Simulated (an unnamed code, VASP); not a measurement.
InAs: VASP beside the unnamed code

Contents of POSCAR:

```
InAs
1.0
    0.0000000000      2.8773040000      2.8773040000
    2.8773040000      0.0000000000      2.8773040000
    2.8773040000      2.8773040000      0.0000000000
In As
1 1
Direct
    0.5000000000      0.5000000000      0.5000000000
    0.0000000000      0.0000000000      0.0000000000
```

File INCAR.step1:

```
SYSTEM = InAs
  ALGO = Normal
  EDIFF = 1E-5
  ENCUT = 520
  GGA = PE
  ISIF = 2
  ISMEAR = -1
  LASPH = .True.
  LCHARG = .False.
  LREAL = .False.
  LWAVE = .True.
  NBANDS = 16
  NELM = 80
  PREC = Accurate
  SIGMA = 0.05
```

Contents of INCAR.step2:

```
SYSTEM = InAs
  AEXX = 0.25
  ALGO = Normal
  EDIFF = 1E-7
  ENCUT = 520
  GGA = PS
  HFSCREEN = 0.207
  ISIF = 2
  ISMEAR = -1
  ISTART = 1
  LASPH = .True.
  LCHARG = .False.
  LHFCALC = .True.
  LREAL = .False.
  LWAVE = .False.
  NBANDS = 16
  NELM = 80
  PREC = Accurate
  PRECFOCK = Normal
  SIGMA = 0.05
```

Contents of KPOINTS:

```
k-points
0
Gamma
  4 4 4
  0 0 0
```

The input input:

```
crystal:
  lattice:
    - [0.0, 2.877304, 2.877304]
    - [2.877304, 0.0, 2.877304]
    - [2.877304, 2.877304, 0.0]
  atoms:
    - { symbol: In, position: [0.5, 0.5, 0.5] }
    - { symbol: As, position: [0.0, 0.0, 0.0] }
hamiltonian:
  xc:
    exchange: hjs_pbesol
    correlation: pbesol
    exx: { coeff: 0.25, omega: 0.207 }
  pseudopotentials: { kind: paw }
kpoints:
  mp_grid: { grid: [4, 4, 4] }
  band_path:
    path:
      - [[0.0, 0.0, 0.0], [0.5, 0.0, 0.5], [0.5, 0.25, 0.75], [0.375, 0.375, 0.75], [0.0, 0.0, 0.0], [0.5, 0.5, 0.5], [0.625, 0.25, 0.625], [0.5, 0.25, 0.75], [0.5, 0.5, 0.5], [0.375, 0.375, 0.75]]
      - [[0.625, 0.25, 0.625], [0.5, 0.0, 0.5]]
    npoints: 4
scf:
  occupations: { method: fermi_dirac, width: 0.05 }
  n_extra_bands: 6
output:
  forces: true
  stress: true
  eigenvalues: true
  fatbands: false
```

Alike in both runs: functional PBEsol-based screened hybrid with a share of 0.25 of exact exchange and HFSCREEN = 0.207; k mesh 4 × 4 × 4; occupations fermi-dirac, width 0.05 eV; no spin polarisation.

```csv
,VASP,unnamed code
version,VASP 6.6.1,unnamed code
potentials or method,"VASP PAW PBE potentials, release 64 (In_d, As)",unnamed-code PAW
plane-wave cutoff (eV),520,420
valence electrons in the cell,18,28
task,single point,band structure
```

```csv
,VASP,unnamed code,unnamed code less VASP
gap on the k mesh at the Fermi level (eV),none,none,-
pressure (GPa),-4.2,-4.1,+0.10
```

VASP's potentials were made for PBE, not for PBEsol-based screened hybrid. A gap of «none» marks a metal or a gap that the smearing closes. The functional is the same, so the differences come from potentials, cutoffs and numerics. VASP's potentials hold 18 valence electrons a cell and the unnamed code's 28, so a difference there can come from the potentials and not from the codes.

The k mesh is coarse, so the values compare programs but aren't converged.

Time and hardware:

- unnamed code: 35 s of wall time on 1 NVIDIA H100 GPU, with 2 threads of an AMD EPYC 7R13 (Zen 3).

Each time is that of a single run on a shared host, so it is rough. A time includes anything else that the run computed. The unnamed code was a development build. These times show the scale of the cost.
